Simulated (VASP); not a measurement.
# CdSe in VASP: a series of runs, part 2 of 2

VASP 6.6.1. The steps go on from the part before.

**5. Single point, LDA**

INCAR

```
SYSTEM = CdSe
  PREC = Accurate
  ENCUT = 400
  EDIFF = 1E-6
  ISMEAR = 0
  SIGMA = 0.01
  LREAL = .False.
  LASPH = .True.
  NELM = 120
  ALGO = Normal
  ISIF = 2
  LWAVE = .False.
  LCHARG = .False.
  LDIPOL = .True.
  IDIPOL = 3
  DIPOL = 0.5 0.5 0.333
  GGA = CA
  NBANDS = 16
  GGA_COMPAT = .False.
  NELMDL = -8
```

KPOINTS

```
Automatic mesh
0
Gamma
  6 6 1
  0 0 0
```

POSCAR

```
CdSe
1.0
    4.4131051849      0.0000000000      0.0000000000
   -2.2065525924      3.8218611997      0.0000000000
    0.0000000000      0.0000000000     24.6000000000
Cd Se
1 1
Direct
    0.3333333333      0.6666666667      0.3310589535
    0.6666666667      0.3333333333      0.3356077131
```

Potentials or basis: VASP PAW LDA potentials, release 64 (Cd, Se).

On the command line:

```
cat potpaw_LDA.64/Cd/POTCAR potpaw_LDA.64/Se/POTCAR > POTCAR
mpirun -np 1 vasp_std > vasp.out
```

OUTCAR:

```text
SYSTEM = CdSe
   PREC = Accurate
   ENCUT = 400
   EDIFF = 1E-6
   ISMEAR = 0
   LREAL = .False.
   LASPH = .True.
   NELM = 120
   ISIF = 2
   GGA = CA
   NELMDL = -8

 ion  position               nearest neighbor table
   1  0.333  0.667  0.331-   2 2.55   2 2.55   2 2.55
   2  0.667  0.333  0.336-   1 2.55   1 2.55   1 2.55

  LATTYP: Found a hexagonal cell.
 ALAT       =     4.4131051849
 C/A-ratio  =     5.5743062921

  Lattice vectors:

 A1 = (   4.4131051849,   0.0000000000,   0.0000000000)
 A2 = (  -2.2065525924,   3.8218611997,   0.0000000000)
 A3 = (   0.0000000000,   0.0000000000,  24.6000000000)

Analysis of symmetry for initial positions (statically):
=====================================================================
 Subroutine PRICEL returns:
 Original cell was already a primitive cell.

 Routine SETGRP: Setting up the symmetry group for a
 hexagonal supercell.

 Subroutine GETGRP returns: Found  6 space group operations
 (whereof  6 operations were pure point group operations)
 out of a pool of 24 trial point group operations.

The static configuration has the point symmetry C_3v.

Analysis of symmetry for dynamics (positions and initial velocities):
=====================================================================
 Subroutine PRICEL returns:
 Original cell was already a primitive cell.

 Routine SETGRP: Setting up the symmetry group for a
 hexagonal supercell.

 Subroutine GETGRP returns: Found  6 space group operations
 (whereof  6 operations were pure point group operations)
 out of a pool of 24 trial point group operations.

The dynamic configuration has the point symmetry C_3v.

 Subroutine INISYM returns: Found  6 space group operations
 (whereof  6 operations are pure point group operations),
 and found     1 'primitive' translations

----------------------------------------------------------------------------------------

                                     Primitive cell

  volume of cell :     414.9104

  direct lattice vectors                    reciprocal lattice vectors
     4.413105185  0.000000000  0.000000000     0.226597817  0.130826310  0.000000000
    -2.206552592  3.821861200  0.000000000     0.000000000  0.261652621  0.000000000
     0.000000000  0.000000000 24.600000000     0.000000000  0.000000000  0.040650407

  length of vectors
     4.413105185  4.413105185 24.600000000     0.261652621  0.261652621  0.040650407

  position of ions in fractional coordinates (direct lattice)
     0.333333333  0.666666667  0.331058953
     0.666666667  0.333333333  0.335607713

  ion indices of the primitive-cell ions
   primitive index   ion index
                 1           1
                 2           2

----------------------------------------------------------------------------------------

 KPOINTS: Automatic mesh

Automatic generation of k-mesh.
 Grid dimensions read from file:
 generate k-points for:    6    6    1

 Generating k-lattice:

  Cartesian coordinates                     Fractional coordinates (reciprocal lattice)
     0.037766303  0.021804385  0.000000000     0.166666667  0.000000000  0.000000000
     0.000000000  0.043608770  0.000000000     0.000000000  0.166666667  0.000000000
     0.000000000  0.000000000  0.040650407     0.000000000  0.000000000  1.000000000

  Length of vectors
     0.043608770  0.043608770  0.040650407

  Shift w.r.t. Gamma in fractional coordinates (k-lattice)
     0.000000000  0.000000000  0.000000000

 Subroutine IBZKPT returns following result:
 ===========================================

 Found      7 irreducible k-points:

 Following reciprocal coordinates:
            Coordinates               Weight
  0.000000  0.000000  0.000000      1.000000
  0.166667  0.000000  0.000000      6.000000
  0.333333  0.000000  0.000000      6.000000
  0.500000  0.000000  0.000000      3.000000
  0.166667  0.166667  0.000000      6.000000
  0.333333  0.166667  0.000000     12.000000
  0.333333  0.333333  0.000000      2.000000
   k-points           NKPTS =      7   k-points in BZ     NKDIM =      7   number of bands    NBANDS=     16
   number of dos      NEDOS =    301   number of ions     NIONS =      2
   total plane-waves  NPLWV = 144000
   dimension x,y,z NGX =    30 NGY =   30 NGZ =  160
   dimension x,y,z NGXF=    60 NGYF=   60 NGZF=  320
   ions per type =               1   1
   NGX,Y,Z   is equivalent  to a cutoff of  11.30, 11.30, 10.81 a.u.
   NGXF,Y,Z  is equivalent  to a cutoff of  22.60, 22.60, 21.63 a.u.
 SYSTEM =  CdSe
   PREC   = accura    normal or accurate (medium, high low for compatibility)
   ISTART =      0    job   : 0-new  1-cont  2-samecut
   ICHARG =      2    charge: 1-file 2-atom 10-const
   ISPIN  =      1    spin polarized calculation?
   LNONCOLLINEAR =      F non collinear calculations
   LSORBIT =      F    spin-orbit coupling
   LASPH  =      T    aspherical Exc in radial PAW
   ENCUT  =  400.0 eV  29.40 Ry    5.42 a.u.   7.20  7.20 40.12*2*pi/ulx,y,z
   NELM   =    120;   NELMIN=  2; NELMDL= -8     # of ELM steps
   EDIFF  = 0.1E-05   stopping-criterion for ELM
   LREAL  =      F    real-space projection
   EDIFFG = 0.1E-04   stopping-criterion for IOM
   NSW    =      0    number of steps for IOM
   IBRION =     -1    ionic relax: 0-MD 1-quasi-New 2-CG
   NFREE  =      0    steps in history (QN), initial steepest desc. (CG)
   ISIF   =      2    stress and relaxation
   ISYM   =      2    0-nonsym 1-usesym 2-fastsym
   POTIM  = 0.5000    time-step for ionic-motion
   TEBEG  =    0.0;   TEEND  =   0.0 temperature during run
   PSTRESS=    0.0 pullay stress
   NELECT =      18.0000    total number of electrons
   NUPDOWN=      -1.0000    fix difference up-down
   EMIN   =  10.00;   EMAX   =-10.00  energy-range for DOS
   EFERMI =   0.00;   METHOD = LEGACY
   ISMEAR =     0;   SIGMA  =   0.01  broadening in eV -4-tet -1-fermi 0-gaus
   EFERMI_NEDOS =   21; number of points for ismear=-14 and -15
   IALGO  =     38    algorithm
   IMIX   =      4    mixing-type and parameters
     AMIX     =   0.40;   BMIX     =  1.00
     AMIX_MAG =   1.60;   BMIX_MAG =  1.00
  volume/ion in A,a.u.               =     207.46      1399.98
  Fermi-wavevector in a.u.,A,eV,Ry     =   0.575238  1.087042  4.502151  0.330899
  Thomas-Fermi vector in A             =   1.617252
   LORBIT       =      0    0 simple, 1 ext, 2 COOP (PROOUT), +10 PAW based schemes
   GGA     = CA    functional components
   LHFCALC =     F    Hartree Fock is set to
   AEXX    =    0.0000 exact exchange contribution
   IVDW    =     0    specifies the selected vdW correction
   LEPSILON=     F    determine dielectric tensor
   LRPA    =     F    only Hartree local field effects (RPA)
 non-spin polarized calculation
 Gauss-broadening in eV      SIGMA  =   0.01
  energy-cutoff  :      400.00
  volume of cell :      414.91
 maximum number of plane-waves:      7552
 NGX is ok and might be reduce to    30
   NGX = 15   NGY = 15   NGZ = 81

 dipolmoment           0.000000      0.000000     -0.000000 electrons x Angstroem

 number of electron      17.9999985 magnetization

 dipolmoment           0.000000      0.000000      0.020397 electrons x Angstroem

 Free energy of the ion-electron system (eV)
  ---------------------------------------------------
  ext. energy  EPLUGINS =         0.00000000
  ---------------------------------------------------
  free energy    TOTEN  =        -5.95085101 eV

  energy without entropy =       -5.95085101  energy(sigma->0) =       -5.95085101

 E-fermi :  -5.0359     XC(G=0):  -1.7226

 val. band max:       -5.1337232428   @ k =   0.3333   0.3333   0.0000
 cond. band min:      -4.1915819532   @ k =   0.0000   0.0000   0.0000
 fundamental gap:      0.9421412895
 Fermi energy:        -5.0358867394

 k-point     1 :       0.0000    0.0000    0.0000
  band No.  band energies     occupation
      1     -17.0908      2.00000
      2     -13.0212      2.00000
      3     -13.0212      2.00000
      4     -12.5566      2.00000
      5     -12.5566      2.00000
      6     -12.3624      2.00000
[... 110 lines left out ...]
      3     -12.7543      2.00000
      4     -12.6332      2.00000
      5     -12.5856      2.00000
      6     -12.1414      2.00000
[... 8 lines left out ...]
     15       3.4891      0.00000
     16       3.7850      0.00000

------------------------ aborting loop because EDIFF is reached ----------------------------------------

 vacuum level on the upper side and lower side of the slab       (xc-potential included)         0.099        -0.115

  FORCE on cell =-STRESS in cart. coord.  units (eV):
  Direction    XX          YY          ZZ          XY          YZ          ZX
  --------------------------------------------------------------------------------------
  -------------------------------------------------------------------------------------
  Total       -1.3634374     -1.3634374     -0.1387957     -0.0000000      0.0000000      0.0000000
  in kB       -5.2649164     -5.2649164     -0.5359601     -0.0000000      0.0000000      0.0000000
  external PRESSURE =      -3.6885976 kB  Pullay stress =       0.0000000 kB

 VOLUME and BASIS-vectors are now :
 -----------------------------------------------------------------------------
  energy-cutoff  :      400.00
  volume of cell :      414.91
      direct lattice vectors                 reciprocal lattice vectors
     4.413105185  0.000000000  0.000000000     0.226597817  0.130826310  0.000000000
    -2.206552592  3.821861200  0.000000000     0.000000000  0.261652621  0.000000000
     0.000000000  0.000000000 24.600000000     0.000000000  0.000000000  0.040650407

 POSITION                                       TOTAL-FORCE (eV/Angst)
 -----------------------------------------------------------------------------------
     -0.00000      2.54791      8.14405        -0.000000      0.000000      0.006083
      2.20655      1.27395      8.25595         0.000000     -0.000000     -0.006083
 -----------------------------------------------------------------------------------
    total drift:                               -0.000001      0.000000     -0.000700

  FREE ENERGIE OF THE ION-ELECTRON SYSTEM (eV)
  ---------------------------------------------------
  free  energy   TOTEN  =        -5.9508510134 eV

  energy  without entropy=       -5.9508510134  energy(sigma->0) =       -5.95085101

 vacuum level on the upper side and lower side of the slab         0.979         0.755
```

stdout:

```text
POSCAR found type information on POSCAR CdSe
 POSCAR found :  2 types and       2 ions
 scaLAPACK will be used
 LDA part: xc-table for (Slater(with rela. corr.)+CA(PZ))
 , standard interpolation
 POSCAR, INCAR and KPOINTS ok, starting setup
 FFT: planning ... GRIDC
 FFT: planning ... GRID_SOFT
 FFT: planning ... GRID
 WAVECAR not read
 entering main loop
```

Run time: 47 s. Hardware: 1 thread of Intel Xeon 8481C, shared host; peak memory 0.29 GiB.

Results:

```
Free energy            : -5.9509 eV
Largest force          : 0.006 eV/Å
Band gap on the k mesh : 0.94 eV (least direct gap 0.99 eV)
```

Forces in eV/Å, atoms in the order of the input:
```
Cd   0.000  0.000  0.006
Se   0.000  0.000 -0.006
```

**6. The runs side by side**

```tsv
level	potentials or basis	k mesh	smearing	gap on the mesh (eV)	largest force (eV/Å)
PBEsol	VASP PAW PBE potentials, release 64 (Cd, Se)	6 × 6 × 1	methfessel-paxton 0.001 eV	1.09	0.01
PBEsol	VASP PAW PBE potentials, release 64 (Cd, Se)	6 × 6 × 1	gaussian 0.01 eV	1.09	0.01
PBEsol	VASP PAW PBE potentials, release 64 (Cd, Se)	6 × 6 × 1, shifted	gaussian 0.01 eV	1.09	0.01
LDA	VASP PAW LDA potentials, release 64 (Cd, Se)	6 × 6 × 1	gaussian 0.01 eV	0.94	0.01
```

Alike in all rows: task single point; no spin polarisation; cell as given; cutoff (eV) 400.

Caveats: the PAW data sets were made with another functional, which shifts forces and pressure a little (at least some runs).

Absolute energies hang on the potentials; compare differences alone.
